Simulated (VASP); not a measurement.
A run of VASP 6.6.1 is set up as follows.

INCAR

```
SYSTEM = MgSe
PREC = Accurate
ENCUT = 600
EDIFF = 1E-6
ISMEAR = 0
SIGMA = 0.01
LREAL = .False.
LASPH = .True.
NELM = 120
ALGO = Normal
ISIF = 2
LWAVE = .False.
LCHARG = .True.
GGA = PS
LELF = .True.
LVHAR = .True.
NBANDS = 11
GGA_COMPAT = .False.
```

KPOINTS

```
Automatic mesh
0
Gamma
  6 6 6
  0 0 0
```

The input POSCAR:

```
MgSe
1.0
   -0.0360252731      2.9621913415      2.9621913415
    2.9621913415     -0.0360252731      2.9621913415
    2.9621913415      2.9621913415     -0.0360252731
Mg Se
1 1
Direct
   -0.0011573846     -0.0011573846     -0.0011573846
    0.2511573846      0.2511573846      0.2511573846
```

Potentials or basis: VASP PAW PBE potentials, release 64 (Mg, Se).

Launch:

```console
$ cat potpaw_PBE.64/Mg/POTCAR potpaw_PBE.64/Se/POTCAR > POTCAR
$ mpirun -np 1 vasp_std > vasp.out
```

Problem. Estimate the pressure.

Solution. -0.6 GPa.

Problem. Estimate the band gap on the k mesh.

Solution. 2.40 eV.

Stress tensor (GPa, compression positive):
```
-0.55  0.27  0.27
 0.27 -0.55  0.27
 0.27  0.27 -0.55
```

Caveat: the PAW data sets were made with another functional, which shifts forces and pressure a little.

Timing: the PBEsol single point behind this (2 atoms in its input) took 31 s of wall time on one MPI rank of AMD EPYC 9R14 (Zen 4). The host was shared, so the time is rough.
